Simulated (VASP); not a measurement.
Write the native input for VASP 6.6.1 that does the following.

```
Task                   : single point
Functional             : PBE
Potentials or basis    : VASP PAW PBE potentials, release 64 (Si, C)
Cutoff                 : 600 eV
k mesh                 : 10 × 10 × 10
Occupations            : gaussian, width 0.02 eV
Spin                   : no spin polarisation
Dipole correction      : no
Further INCAR settings : ALGO = Normal; EDIFF = 1e-06; NBANDS = 11
```

The structure of SiC lies in POSCAR:

```
SiC
1.0
    0.0000000000      2.2115271302      2.2115271302
    2.2115271302      0.0000000000      2.2115271302
    2.2115271302      2.2115271302      0.0000000000
Si C
1 1
Direct
    0.0000000000      0.0000000000      0.0000000000
    0.2500000000      0.2500000000      0.2500000000
```

One way to write it, as run:

INCAR

```
SYSTEM = SiC
PREC     = Accurate       ! precision mode
ENCUT    = 600            ! plane-wave cutoff, eV
EDIFF    = 1E-6           ! SCF threshold, eV
ISMEAR   = 0              ! smearing method
SIGMA    = 0.02           ! smearing width, eV
LREAL    = .FALSE.        ! projectors in reciprocal space
LASPH    = .TRUE.         ! aspherical terms in the spheres
NELM     = 120            ! most SCF steps
ALGO     = Normal         ! electronic algorithm
ISIF     = 2              ! what is computed and relaxed
LWAVE    = .FALSE.        ! write WAVECAR
LCHARG   = .FALSE.        ! write CHGCAR
GGA      = PE             ! functional
NBANDS   = 11             ! bands
GGA_COMPAT= .FALSE.
```

KPOINTS

```
regular mesh
0
G
  10 10 10
  0 0 0
```

Potentials or basis: VASP PAW PBE potentials, release 64 (Si, C).

The run is started by

```sh
$ cat potpaw_PBE.64/Si/POTCAR potpaw_PBE.64/C/POTCAR > POTCAR
$ mpirun -np 1 vasp_std > vasp.out
```

It gave:

```
Pressure               : -6.1 GPa
Band gap on the k mesh : 1.40 eV (least direct gap 4.50 eV)
```

Caveat: the cell stands under tension.

Wall time 13 s on 1 thread of Intel Xeon 8481C, on a shared host, peak memory 0.15 GiB.
